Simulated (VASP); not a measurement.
# NaOs (I-4m2) in VASP: relaxation of cell and atoms with PBE

Aim: the relaxation of cell and atoms of NaOs with PBE.

Program: VASP 6.6.1. These are calculated values, not measurements. Logs are shortened: lines on timing, memory, paths and dates and some standing lists are left out, and cuts for length are marked.

**1. The cell of the first run**

Symmetry: I-4m2, No. 119, tetragonal system. The conventional cell has a = 3.722 Å, b = 3.722 Å, c = 5.029 Å, α = 90.00°, β = 90.00°, γ = 90.00°. Na (site symmetry -4m2) has 4 Os at 2.25 Å within 3.0 Å. Within 3.0 Å of Os (site symmetry -4m2) lie 4 Na at 2.25 Å.

The cell was generated, and may not be a known phase.

**2. Relaxation of cell and atoms, PBE**

INCAR reads:

```
SYSTEM = NaOs
PREC = Accurate
ENCUT = 600
EDIFF = 1E-7
ISMEAR = 0
SIGMA = 0.2
LREAL = .False.
LASPH = .True.
NELM = 120
ALGO = Normal
ISIF = 3
LWAVE = .False.
LCHARG = .False.
GGA = PE
IBRION = 2
NSW = 36
EDIFFG = -0.08
GGA_COMPAT = .False.
NELMIN = 4
```

KPOINTS reads:

```
regular mesh
0
Gamma
  7 7 7
  0 0 0
```

POSCAR reads:

```
NaOs
1.0
   -1.8612412700      1.8612412700      2.5146462000
    1.8612412700     -1.8612412700      2.5146462000
    1.8612412700      1.8612412700     -2.5146462000
Na Os
1 1
Direct
    0.0000000000      0.0000000000      0.0000000000
    0.2500000000      0.7500000000      0.5000000000
```

Potentials or basis: VASP PAW PBE potentials, release 64 (Na_pv, Os).

Command:

```bash
cat potpaw_PBE.64/Na_pv/POTCAR potpaw_PBE.64/Os/POTCAR > POTCAR
mpirun -np 1 vasp_std > vasp.out
```

OUTCAR:

```text
SYSTEM = NaOs
   PREC = Accurate
   ENCUT = 600
   EDIFF = 1E-7
   ISMEAR = 0
   LREAL = .False.
   LASPH = .True.
   NELM = 120
   ISIF = 3
   GGA = PE
   IBRION = 2
   NSW = 36
   EDIFFG = -0.08
   NELMIN = 4

 ion  position               nearest neighbor table
   1  0.000  0.000  0.000-   2 2.25   2 2.25   2 2.25   2 2.25
   2  0.250  0.750  0.500-   1 2.25   1 2.25   1 2.25   1 2.25

  LATTYP: Found a body centered tetragonal cell.
 ALAT       =     3.7224825400
 C/A-ratio  =     1.3510586943

  Lattice vectors:

 A1 = (  -1.8612412700,   1.8612412700,   2.5146462000)
 A2 = (   1.8612412700,  -1.8612412700,   2.5146462000)
 A3 = (   1.8612412700,   1.8612412700,  -2.5146462000)

Analysis of symmetry for initial positions (statically):
=====================================================================
 Subroutine PRICEL returns:
 Original cell was already a primitive cell.

 Routine SETGRP: Setting up the symmetry group for a
 body centered tetragonal supercell.

 Subroutine GETGRP returns: Found  8 space group operations
 (whereof  8 operations were pure point group operations)
 out of a pool of 16 trial point group operations.

The static configuration has the point symmetry D_2d.

Analysis of symmetry for dynamics (positions and initial velocities):
=====================================================================
 Subroutine PRICEL returns:
 Original cell was already a primitive cell.

 Routine SETGRP: Setting up the symmetry group for a
 body centered tetragonal supercell.

 Subroutine GETGRP returns: Found  8 space group operations
 (whereof  8 operations were pure point group operations)
 out of a pool of 16 trial point group operations.

The dynamic configuration has the point symmetry D_2d.

 Subroutine INISYM returns: Found  8 space group operations
 (whereof  8 operations are pure point group operations),
 and found     1 'primitive' translations

----------------------------------------------------------------------------------------

                                     Primitive cell

  volume of cell :      34.8451

  direct lattice vectors                    reciprocal lattice vectors
    -1.861241270  1.861241270  2.514646200     0.000000000  0.268637929  0.198835128
     1.861241270 -1.861241270  2.514646200     0.268637929  0.000000000  0.198835128
     1.861241270  1.861241270 -2.514646200     0.268637929  0.268637929  0.000000000

  length of vectors
     3.640313674  3.640313674  3.640313674     0.334218110  0.334218110  0.379911402
[... 82 lines left out ...]
   LREAL  =      F    real-space projection
   EDIFFG = -.8E-01   stopping-criterion for IOM
   NSW    =     36    number of steps for IOM
   IBRION =      2    ionic relax: 0-MD 1-quasi-New 2-CG
   NFREE  =      1    steps in history (QN), initial steepest desc. (CG)
   ISIF   =      3    stress and relaxation
   ISYM   =      2    0-nonsym 1-usesym 2-fastsym
   POTIM  = 0.5000    time-step for ionic-motion
   TEBEG  =    0.0;   TEEND  =   0.0 temperature during run
   PSTRESS=    0.0 pullay stress
   NELECT =      15.0000    total number of electrons
   NUPDOWN=      -1.0000    fix difference up-down
   EMIN   =  10.00;   EMAX   =-10.00  energy-range for DOS
   EFERMI =   0.00;   METHOD = LEGACY
   ISMEAR =     0;   SIGMA  =   0.20  broadening in eV -4-tet -1-fermi 0-gaus
   EFERMI_NEDOS =   21; number of points for ismear=-14 and -15
   IALGO  =     38    algorithm
   IMIX   =      4    mixing-type and parameters
     AMIX     =   0.40;   BMIX     =  1.00
     AMIX_MAG =   1.60;   BMIX_MAG =  1.00
  volume/ion in A,a.u.               =      17.42       117.57
  Fermi-wavevector in a.u.,A,eV,Ry     =   1.236112  2.335913 20.789335  1.527973
  Thomas-Fermi vector in A             =   2.370734
   LORBIT       =      0    0 simple, 1 ext, 2 COOP (PROOUT), +10 PAW based schemes
   GGA     = PE    functional components
   LHFCALC =     F    Hartree Fock is set to
   AEXX    =    0.0000 exact exchange contribution
   IVDW    =     0    specifies the selected vdW correction
   LEPSILON=     F    determine dielectric tensor
   LRPA    =     F    only Hartree local field effects (RPA)
 conjugate gradient relaxation of ions
 non-spin polarized calculation
 Gauss-broadening in eV      SIGMA  =   0.20
  energy-cutoff  :      600.00
  volume of cell :       34.85
 maximum number of plane-waves:      1187
 NGX is ok and might be reduce to    30
   NGX = 15   NGY = 15   NGZ = 15

--------------------------------------- Ionic step        1  -------------------------------------------

 number of electron      15.0000000 magnetization

 Free energy of the ion-electron system (eV)
  ---------------------------------------------------
  ext. energy  EPLUGINS =         0.00000000
  ---------------------------------------------------
  free energy    TOTEN  =        -3.38098158 eV

  energy without entropy =       -3.30797214  energy(sigma->0) =       -3.34447686

------------------------ aborting loop because EDIFF is reached ----------------------------------------

  FORCE on cell =-STRESS in cart. coord.  units (eV):
  Direction    XX          YY          ZZ          XY          YZ          ZX
  --------------------------------------------------------------------------------------
  -------------------------------------------------------------------------------------
  Total        7.8583010      7.8583010      6.5311950      0.0000000      0.0000000      0.0000000
  in kB      361.3241716    361.3241716    300.3039236      0.0000000      0.0000000      0.0000000
  external PRESSURE =     340.9840890 kB  Pullay stress =       0.0000000 kB
[... 1115 lines left out ...]
  band No.  band energies     occupation
      1     -20.9533      2.00000
      2     -20.9455      2.00000
      3     -20.7440      2.00000
      4      -3.0771      2.00000
      5      -0.2568      2.00000
      6       0.8762      2.00000
      7       1.5346      2.00000
      8       2.5783      1.40109
      9       4.9883      0.00000
     10       5.0432      0.00000
     11       7.0374      0.00000

 [... further k-points ...]

[... ionic steps 4 to 17 ...]

--------------------------------------- Ionic step       18  -------------------------------------------

 number of electron      14.9999983 magnetization

------------------------ aborting loop because EDIFF is reached ----------------------------------------
[... 67 lines left out ...]
--------------------------------------- Ionic step       20  -------------------------------------------

 number of electron      14.9999983 magnetization

 Free energy of the ion-electron system (eV)
  ---------------------------------------------------
  ext. energy  EPLUGINS =         0.00000000
  ---------------------------------------------------
  free energy    TOTEN  =        -9.17892189 eV

  energy without entropy =       -9.10869244  energy(sigma->0) =       -9.14380717

 E-fermi :   2.9076     XC(G=0): -10.1575

 val. band max:        2.8690873561   @ k =  -0.1429  -0.2857   0.1429
 cond. band min:       2.9096081983   @ k =   0.4286   0.0000  -0.0000
 fundamental gap:      0.0405208422
 Fermi energy:         2.9075517675
[... 365 lines left out ...]
  FREE ENERGIE OF THE ION-ELECTRON SYSTEM (eV)
  ---------------------------------------------------
  free  energy   TOTEN  =        -9.1789218932 eV

  energy  without entropy=       -9.1086924397  energy(sigma->0) =       -9.14380717

 reached required accuracy - stopping structural energy minimisation
```

It took 4.5 min on 1 thread of Intel Xeon (Emerald Rapids), shared host; peak memory 0.2 GiB.

Results:

```yaml
Free_energy: -9.1789 eV
Relaxed_volume: 19.79 Å³/atom
Relaxed_cell: a = 4.203 Å, b = 4.203 Å, c = 4.203 Å, α = 94.87°, β = 94.87°, γ = 146.12°
Space_group_after_relaxing_to_0.1_Å: I-4m2 (No. 119)
Pressure_after_relaxing: 0.0 GPa
Band_gap_on_the_k_mesh: zero (an odd number of electrons rules out a gap without spin polarisation)
```

Final structure:
```xyz
2
Lattice="-2.8429 2.8429 1.2244 2.8429 -2.8429 1.2244 2.8429 2.8429 -1.2244" Properties=species:S:1:pos:R:3 pbc="T T T"
Na    0.0000    0.0000    0.0000
Os    2.8429    0.0000    0.6122
```

Caveat: a cell axis changed by over 15 % at a fixed basis, so the end point is rough; spin-orbit coupling is left out, which moves the levels of the heavy elements.

The gap in the log of VASP goes by the Fermi energy; the results here count the filled bands.